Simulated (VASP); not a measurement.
# BaBiO6 (R-3m) in VASP: single point with PBE

Aim: the single point of BaBiO6 with PBE.

All numbers are computed with VASP 6.6.1; they aren't measurements. Logs are shortened: lines on timing, memory, paths and dates and some standing lists are left out, and cuts for length are marked.

## 1. The cell of the first run

The structure is trigonal, space group R-3m (No. 166). The conventional cell has a = 7.124 Å, b = 7.124 Å, c = 7.201 Å, α = 90.00°, β = 90.00°, γ = 120.00°. Within 2.6 Å of O (site symmetry m) lie 1 Bi at 1.95 Å and 1 Ba at 2.43 Å and 4 O at 2.47 to 2.58 Å. Ba (site symmetry -3m) has 12 O at 2.43 to 3.12 Å within 3.2 Å. Within 2.6 Å of Bi (site symmetry -3m) lie 6 O at 1.95 Å.

## 2. Single point, PBE

INCAR reads:

```
PREC = Accurate
ENCUT = 600
EDIFF = 1E-6
ISMEAR = 1
SIGMA = 0.0296
LREAL = F
LASPH = T
NELM = 120
ALGO = Normal
ISIF = 2
LWAVE = F
LCHARG = F
GGA = PE
NBANDS = 40
GGA_COMPAT = F
```

KPOINTS reads:

```
regular mesh
0
Gamma
  6 6 6
```

POSCAR reads:

```
BaBiO6
1.0
    4.7620390000      0.0000000000      0.0000000000
   -0.5663190000      4.7282460000      0.0000000000
   -0.5663190000     -0.6381990000      4.6849770000
O Ba Bi
6 1 1
Direct
    0.2720000000      0.2720000000      0.8610000000
    0.8610000000      0.2720000000      0.2720000000
    0.2720000000      0.8610000000      0.2720000000
    0.7280000000      0.7280000000      0.1390000000
    0.7280000000      0.1390000000      0.7280000000
    0.1390000000      0.7280000000      0.7280000000
    0.5000000000      0.5000000000      0.5000000000
    0.0000000000      0.0000000000      0.0000000000
```

Potentials or basis: VASP PAW PBE potentials, release 64 (O, Ba_sv, Bi_d).

Started as:

```console
$ cat potpaw_PBE.64/O/POTCAR potpaw_PBE.64/Ba_sv/POTCAR potpaw_PBE.64/Bi_d/POTCAR > POTCAR
$ mpirun -np 1 vasp_std > vasp.out
```

OUTCAR:

```text
PREC = Accurate
   ENCUT = 600
   EDIFF = 1E-6
   ISMEAR = 1
   LREAL = F
   LASPH = T
   NELM = 120
   ISIF = 2
   GGA = PE

 ion  position               nearest neighbor table
   1  0.272  0.272  0.861-   8 1.95   7 2.43   7 3.12
   2  0.861  0.272  0.272-   8 1.95   7 2.43   7 3.12
   3  0.272  0.861  0.272-   8 1.95   7 2.43   7 3.12
   4  0.728  0.728  0.139-   8 1.95   7 2.43   7 3.12
   5  0.728  0.139  0.728-   8 1.95   7 2.43   7 3.12
   6  0.139  0.728  0.728-   8 1.95   7 2.43   7 3.12
   7  0.500  0.500  0.500-   2 2.43   6 2.43   4 2.43   1 2.43   5 2.43   3 2.43   6 3.12   2 3.12
                             1 3.12   4 3.12   3 3.12   5 3.12   8 3.60   8 3.60   8 4.28   8 4.28
   8  0.000  0.000  0.000-   2 1.95   6 1.95   5 1.95   3 1.95   1 1.95   4 1.95   7 3.60   7 3.60
                             7 4.28   7 4.28   7 4.28   7 4.28   7 4.28   7 4.28

  LATTYP: Found a trigonal (rhomboedric) cell.
 ALAT       =     4.7620390000
 COS(alpha) =    -0.1189236061

  Lattice vectors:

 A1 = (   4.7620390000,   0.0000000000,   0.0000000000)
 A2 = (  -0.5663190000,   4.7282460000,   0.0000000000)
 A3 = (  -0.5663190000,  -0.6381990000,   4.6849770000)

Analysis of symmetry for initial positions (statically):
=====================================================================
 Subroutine PRICEL returns:
 Original cell was already a primitive cell.

 Routine SETGRP: Setting up the symmetry group for a
 trigonal (rhombohedral) supercell.

 Subroutine GETGRP returns: Found 12 space group operations
 (whereof 12 operations were pure point group operations)
 out of a pool of 12 trial point group operations.

The static configuration has the point symmetry D_3d.

Analysis of symmetry for dynamics (positions and initial velocities):
=====================================================================
 Subroutine PRICEL returns:
 Original cell was already a primitive cell.

 Routine SETGRP: Setting up the symmetry group for a
 trigonal (rhombohedral) supercell.

 Subroutine GETGRP returns: Found 12 space group operations
 (whereof 12 operations were pure point group operations)
 out of a pool of 12 trial point group operations.

The dynamic configuration has the point symmetry D_3d.

 Subroutine INISYM returns: Found 12 space group operations
 (whereof 12 operations are pure point group operations),
 and found     1 'primitive' translations

----------------------------------------------------------------------------------------

                                     Primitive cell

  volume of cell :     105.4874

  direct lattice vectors                    reciprocal lattice vectors
     4.762039000  0.000000000  0.000000000     0.209994080  0.025151745  0.028810271
    -0.566319000  4.728246000  0.000000000     0.000000000  0.211494918  0.028810354
    -0.566319000 -0.638199000  4.684977000     0.000000000  0.000000000  0.213448220

  length of vectors
     4.762039000  4.762040261  4.762039969     0.213448251  0.213448206  0.213448220

  position of ions in fractional coordinates (direct lattice)
     0.272000000  0.272000000  0.861000000
     0.861000000  0.272000000  0.272000000
     0.272000000  0.861000000  0.272000000
     0.728000000  0.728000000  0.139000000
     0.728000000  0.139000000  0.728000000
     0.139000000  0.728000000  0.728000000
     0.500000000  0.500000000  0.500000000
     0.000000000  0.000000000  0.000000000

  ion indices of the primitive-cell ions
   primitive index   ion index
                 1           1
                 2           2
                 3           3
                 4           4
                 5           5
                 6           6
                 7           7
                 8           8

----------------------------------------------------------------------------------------

 KPOINTS: regular mesh

Automatic generation of k-mesh.
 Grid dimensions read from file:
 generate k-points for:    6    6    6

 Generating k-lattice:

  Cartesian coordinates                     Fractional coordinates (reciprocal lattice)
     0.034999013  0.004191957  0.004801712     0.166666667  0.000000000  0.000000000
     0.000000000  0.035249153  0.004801726     0.000000000  0.166666667  0.000000000
     0.000000000  0.000000000  0.035574703     0.000000000  0.000000000  0.166666667

  Length of vectors
     0.035574708  0.035574701  0.035574703

  Shift w.r.t. Gamma in fractional coordinates (k-lattice)
     0.000000000  0.000000000  0.000000000

 Subroutine IBZKPT returns following result:
 ===========================================

 Found     32 irreducible k-points:

 Following reciprocal coordinates:
            Coordinates               Weight
  0.000000  0.000000  0.000000      1.000000
  0.166667  0.000000 -0.000000      6.000000
  0.333333 -0.000000 -0.000000      6.000000
  0.500000  0.000000  0.000000      3.000000
  0.166667  0.166667  0.000000      6.000000
  0.333333  0.166667  0.000000     12.000000
[... 16 lines left out ...]
  0.500000  0.500000  0.166667      6.000000
 -0.333333  0.500000  0.166667     12.000000
 [... further k-points ...]
   k-points           NKPTS =     32   k-points in BZ     NKDIM =     32   number of bands    NBANDS=     40
   number of dos      NEDOS =    301   number of ions     NIONS =      8
   total plane-waves  NPLWV =  64000
   dimension x,y,z NGX =    40 NGY =   40 NGZ =   40
   dimension x,y,z NGXF=    80 NGYF=   80 NGZF=   80
   ions per type =               6   1   1
   NGX,Y,Z   is equivalent  to a cutoff of  13.96, 13.96, 13.96 a.u.
   NGXF,Y,Z  is equivalent  to a cutoff of  27.93, 27.93, 27.93 a.u.
 SYSTEM =  unknown system
   PREC   = accura    normal or accurate (medium, high low for compatibility)
   ISTART =      0    job   : 0-new  1-cont  2-samecut
   ICHARG =      2    charge: 1-file 2-atom 10-const
   ISPIN  =      1    spin polarized calculation?
   LNONCOLLINEAR =      F non collinear calculations
   LSORBIT =      F    spin-orbit coupling
   LASPH  =      T    aspherical Exc in radial PAW
   ENCUT  =  600.0 eV  44.10 Ry    6.64 a.u.   9.51  9.51  9.51*2*pi/ulx,y,z
   NELM   =    120;   NELMIN=  2; NELMDL= -5     # of ELM steps
   EDIFF  = 0.1E-05   stopping-criterion for ELM
   LREAL  =      F    real-space projection
   EDIFFG = 0.1E-04   stopping-criterion for IOM
   NSW    =      0    number of steps for IOM
   IBRION =     -1    ionic relax: 0-MD 1-quasi-New 2-CG
   NFREE  =      0    steps in history (QN), initial steepest desc. (CG)
   ISIF   =      2    stress and relaxation
   ISYM   =      2    0-nonsym 1-usesym 2-fastsym
   POTIM  = 0.5000    time-step for ionic-motion
   TEBEG  =    0.0;   TEEND  =   0.0 temperature during run
   PSTRESS=    0.0 pullay stress
   NELECT =      61.0000    total number of electrons
   NUPDOWN=      -1.0000    fix difference up-down
   EMIN   =  10.00;   EMAX   =-10.00  energy-range for DOS
   EFERMI =   0.00;   METHOD = LEGACY
   ISMEAR =     1;   SIGMA  =   0.03  broadening in eV -4-tet -1-fermi 0-gaus
   EFERMI_NEDOS =   21; number of points for ismear=-14 and -15
   IALGO  =     38    algorithm
   IMIX   =      4    mixing-type and parameters
     AMIX     =   0.40;   BMIX     =  1.00
     AMIX_MAG =   1.60;   BMIX_MAG =  1.00
  volume/ion in A,a.u.               =      13.19        88.98
  Fermi-wavevector in a.u.,A,eV,Ry     =   1.363907  2.577410 25.310117  1.860241
  Thomas-Fermi vector in A             =   2.490269
   LORBIT       =      0    0 simple, 1 ext, 2 COOP (PROOUT), +10 PAW based schemes
   GGA     = PE    functional components
   LHFCALC =     F    Hartree Fock is set to
   AEXX    =    0.0000 exact exchange contribution
   IVDW    =     0    specifies the selected vdW correction
   LEPSILON=     F    determine dielectric tensor
   LRPA    =     F    only Hartree local field effects (RPA)
 non-spin polarized calculation
 Methfessel and Paxton  Order N= 1 SIGMA  =   0.03
  energy-cutoff  :      600.00
  volume of cell :      105.49
 maximum number of plane-waves:      3544
 NGX is ok and might be reduce to    40

 number of electron      61.0000018 magnetization

 Free energy of the ion-electron system (eV)
  ---------------------------------------------------
  ext. energy  EPLUGINS =         0.00000000
  ---------------------------------------------------
  free energy    TOTEN  =       -34.45859935 eV

  energy without entropy =      -34.45831614  energy(sigma->0) =      -34.45850495

 E-fermi :   2.2091     XC(G=0): -10.6032

 val. band max:        2.1905787508   @ k =   0.3333   0.1667   0.1667
 cond. band min:       2.2122422233   @ k =  -0.1667   0.1667   0.0000
 fundamental gap:      0.0216634725
 Fermi energy:         2.2091136289

 k-point     1 :       0.0000    0.0000    0.0000
  band No.  band energies     occupation
      1     -21.3895      2.00000
      2     -20.1606      2.00000
      3     -20.1606      2.00000
      4     -19.1147      2.00000
      5     -18.9671      2.00000
      6     -18.9671      2.00000
[... 32 lines left out ...]
     39      13.8512      0.00000
     40      13.8512      0.00000

 k-point     2 :       0.1667    0.0000   -0.0000
  band No.  band energies     occupation
      1     -21.3766      2.00000
      2     -20.1666      2.00000
      3     -20.1601      2.00000
      4     -19.1148      2.00000
      5     -18.9672      2.00000
      6     -18.9656      2.00000
[... 32 lines left out ...]
     39      13.4728      0.00000
     40      13.5869      0.00000

 k-point     3 :       0.3333   -0.0000   -0.0000
  band No.  band energies     occupation
      1     -21.3505      2.00000
      2     -20.1783      2.00000
      3     -20.1590      2.00000
      4     -19.1149      2.00000
      5     -18.9675      2.00000
      6     -18.9627      2.00000
[... 32 lines left out ...]
     39      13.2147      0.00000
     40      13.4904      0.00000

 k-point     4 :       0.5000    0.0000    0.0000
  band No.  band energies     occupation
      1     -21.3372      2.00000
      2     -20.1842      2.00000
      3     -20.1585      2.00000
      4     -19.1151      2.00000
      5     -18.9677      2.00000
      6     -18.9612      2.00000
[... 32 lines left out ...]
     39      13.4588      0.00000
     40      13.5207      0.00000
[... 772 lines left out ...]
     39      13.1060      0.00000
     40      13.5392      0.00000

 k-point    23 :       0.5000    0.5000    0.1667
  band No.  band energies     occupation
      1     -21.3171      2.00000
      2     -20.1762      2.00000
      3     -20.1661      2.00000
      4     -19.1063      2.00000
      5     -18.9632      2.00000
      6     -18.9583      2.00000
[... 32 lines left out ...]
     39      12.9033      0.00000
     40      14.0616      0.00000

 k-point    24 :      -0.3333    0.5000    0.1667
  band No.  band energies     occupation
      1     -21.3254      2.00000
      2     -20.1772      2.00000
      3     -20.1565      2.00000
      4     -19.1096      2.00000
      5     -18.9636      2.00000
      6     -18.9593      2.00000
[... 32 lines left out ...]
     39      13.4543      0.00000
     40      13.8041      0.00000

 [... further k-points ...]

------------------------ aborting loop because EDIFF is reached ----------------------------------------

  FORCE on cell =-STRESS in cart. coord.  units (eV):
  Direction    XX          YY          ZZ          XY          YZ          ZX
  --------------------------------------------------------------------------------------
  -------------------------------------------------------------------------------------
  Total       21.4174903     21.0024721     20.3931532     -1.7325657     -2.2364758     -1.9845812
  in kB      325.2959726    318.9925387    309.7379994    -26.3147842    -33.9683388    -30.1424798
  external PRESSURE =     318.0088369 kB  Pullay stress =       0.0000000 kB

 VOLUME and BASIS-vectors are now :
 -----------------------------------------------------------------------------
  energy-cutoff  :      600.00
  volume of cell :      105.49
      direct lattice vectors                 reciprocal lattice vectors
     4.762039000  0.000000000  0.000000000     0.209994080  0.025151745  0.028810271
    -0.566319000  4.728246000  0.000000000     0.000000000  0.211494918  0.028810354
    -0.566319000 -0.638199000  4.684977000     0.000000000  0.000000000  0.213448220

 POSITION                                       TOTAL-FORCE (eV/Angst)
 -----------------------------------------------------------------------------------
      0.65364      0.73659      4.03377         1.751052      1.973298     -0.043123
      3.79204      1.11249      1.27431        -0.515123      1.701869      1.949419
      0.65364      3.89743      1.27431         1.751052     -0.309076      1.949419
      2.97577      3.35345      0.65121        -1.751052     -1.973298      0.043123
      2.97577      0.19262      3.41066        -1.751052      0.309076     -1.949419
     -0.16264      2.97755      3.41066         0.515123     -1.701869     -1.949419
      1.81470      2.04502      2.34249         0.000000      0.000000      0.000000
      0.00000      0.00000      0.00000         0.000000      0.000000      0.000000
 -----------------------------------------------------------------------------------
    total drift:                                0.000000     -0.000000      0.000000

  FREE ENERGIE OF THE ION-ELECTRON SYSTEM (eV)
  ---------------------------------------------------
  free  energy   TOTEN  =       -34.4585993529 eV

  energy  without entropy=      -34.4583161440  energy(sigma->0) =      -34.45850495
```

Run time: 2.8 min. Hardware: 1 thread of Intel Xeon 8481C, shared host; peak memory 0.34 GiB.

What came out:

```
Free energy            : -34.4586 eV
Pressure               : 31.8 GPa
Largest force          : 2.639 eV/Å
Band gap on the k mesh : zero (an odd number of electrons rules out a gap without spin polarisation)
```

Forces in eV/Å, atoms in the order of the input:
```
O    1.751  1.973 -0.043
O   -0.515  1.702  1.949
O    1.751 -0.309  1.949
O   -1.751 -1.973  0.043
O   -1.751  0.309 -1.949
O    0.515 -1.702 -1.949
Ba   0.000  0.000  0.000
Bi   0.000  0.000  0.000
```

Stress tensor (GPa, compression positive):
```
32.53 -2.63 -3.01
-2.63 31.90 -3.40
-3.01 -3.40 30.97
```

Levels at points of the mesh, in eV from the Fermi level:
```
           k point  band 26  band 27  band 28  band 29  band 30  band 31  band 32  band 33  band 34  band 35
(0.00, 0.00, 0.00)    -0.65    -0.65    -0.36    -0.36    -0.31     0.20     0.20     0.89     4.49     7.74
(0.50, 0.00, 0.00)    -0.99    -0.44    -0.37    -0.28     0.08     0.11     0.25     0.68     5.56     7.07
(0.50, 0.50, 0.00)    -0.82    -0.74    -0.64    -0.52    -0.51    -0.39    -0.15     0.54     4.71     8.33
(0.50, 0.50, 0.50)    -0.96    -0.55    -0.55    -0.53    -0.53    -0.07     0.27     0.27     5.39     7.01
```

Caveat: the cell stands under pressure; spin-orbit coupling is left out, which moves the levels of the heavy elements; an odd number of electrons without spin polarisation forces a metal; a magnetic or distorted state may lie lower.

The gap in the log of VASP goes by the Fermi energy; the results here count the filled bands.